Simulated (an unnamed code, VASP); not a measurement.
**SiC in VASP and in the unnamed code**

```xyz
8
Lattice="6.1924 0.0000 0.0000 -3.0962 5.3628 0.0000 0.0000 0.0000 20.8990" Properties=species:S:1:pos:R:3 pbc="T T T"
Si    3.0962    1.7876   13.2897
Si    1.5354    4.4673   13.2063
Si    0.0049    1.7995   13.2063
Si   -1.5403    4.4588   13.2063
C     4.6531    0.9038   13.4901
C     3.0832    3.5778   13.4901
C     1.5524    0.8812   13.4901
C     0.0000    3.5752   13.5343
```

Alike in both runs: task single point; functional revPBE; dispersion D3(BJ); k mesh 6 × 6 × 1; occupations gaussian, width 0.04 eV; no spin polarisation.

|  | VASP | unnamed code |
| --- | --- | --- |
| version | VASP 6.6.1 | unnamed code |
| potentials or method | VASP PAW PBE potentials, release 64 (Si, C), cutoff 520 eV | scalar-relativistic, plane waves, PAW |
| valence electrons in the cell | 32 | 32 |

The unnamed code gave:

```
gap on the k mesh at the Fermi level (eV) : 2.02
least direct gap on the mesh (eV)         : 2.12
rms of the force components (eV/Å)        : 0.871
```

**Question.** What did VASP give for the same quantities?

**Answer.** gap on the k mesh at the Fermi level (eV): 2.01; least direct gap on the mesh (eV): 2.11; rms of the force components (eV/Å): 0.877.

VASP's potentials were made for PBE, not for revPBE. Atom by atom the forces differ by 0.006 eV/Å (rms over components).

How long it took:

- unnamed code: 1.2 s of wall time on 8 threads of an AMD EPYC 9R45 (Zen 5), started by `dft run input.yaml --threads 8 --pin off --max-ram 24576MiB --backend cpu --events-out ev --progress --plain --runs-dir out`.

Each run was timed once on a shared host, so it is rough. A time includes anything else that the run computed. The unnamed code was a development build. These times show the scale of the cost.
